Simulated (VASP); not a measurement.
The system is Mo.

```xyz
2
Lattice="2.8170 0.0000 0.0000 -1.4085 2.4396 0.0000 0.0000 0.0000 4.5987" Properties=species:S:1:pos:R:3 pbc="T T T"
Mo    0.0000    1.6264    1.1497
Mo    1.4085    0.8132    3.4490
```

This isn't the form of Mo at room conditions, which is bcc.

| Quantity | Value |
| --- | --- |
| Program | VASP 6.6.1 |
| Task | relaxation of cell and atoms |
| Functional | r2SCAN |
| Potentials or basis | VASP PAW PBE potentials, release 64 (Mo_sv) |
| Cutoff | 550 eV |
| k mesh | 9 × 9 × 4 |
| Occupations | gaussian, width 0.1 eV |
| Spin | no spin polarisation |

At the start: pressure 1.0 GPa; volume 15.80 Å³/atom.

Problem. Where does the relaxation end?

Solution. Over 8 steps the energy falls by 67.2 meV/atom and the volume is 15.98 Å³/atom (+1.1 %); space group P6_3/mmc (No. 194, to 0.1 Å) before and after.

The path:
| step | energy change (eV) | largest force (eV/Å) | pressure (GPa) | volume (Å³) |
| --- | --- | --- | --- | --- |
| 1 | 0.0000 | 0.0000 | 1.03 | 31.60 |
| 2 | -0.0819 | 0.0000 | -1.70 | 32.05 |
| 3 | -0.0080 | 0.0000 | -5.81 | 33.18 |
| 4 | -0.1266 | 0.0000 | -4.18 | 32.50 |
| 5 | -0.1081 | 0.0000 | 4.51 | 31.52 |
| 6 | -0.1327 | 0.0000 | -1.46 | 32.17 |
| 7 | -0.1343 | 0.0000 | 0.37 | 31.90 |
| 8 | -0.1344 | 0.0000 | -0.05 | 31.96 |

Final structure:
```cif
data_structure
_symmetry_space_group_name_H-M 'P 1'
_symmetry_Int_Tables_number 1
_cell_length_a 2.7398
_cell_length_b 2.7398
_cell_length_c 4.9163
_cell_angle_alpha 90.000
_cell_angle_beta 90.000
_cell_angle_gamma 120.000
_cell_volume 31.96
loop_
_atom_site_label
_atom_site_type_symbol
_atom_site_fract_x
_atom_site_fract_y
_atom_site_fract_z
_atom_site_occupancy
Mo1 Mo 0.33333 0.66667 0.25000 1
Mo2 Mo 0.66667 0.33333 0.75000 1
```

Caveat: the PAW data sets were made with another functional, which shifts forces and pressure a little.

Timing: the r2SCAN cell relaxation behind this (2 atoms in its input) needed 5.9 min of wall time on one MPI rank of Intel Xeon 6975P-C (Granite Rapids). Launch command: `mpirun -np 1 vasp_std > vasp.out`. The host was shared, so the time is rough.
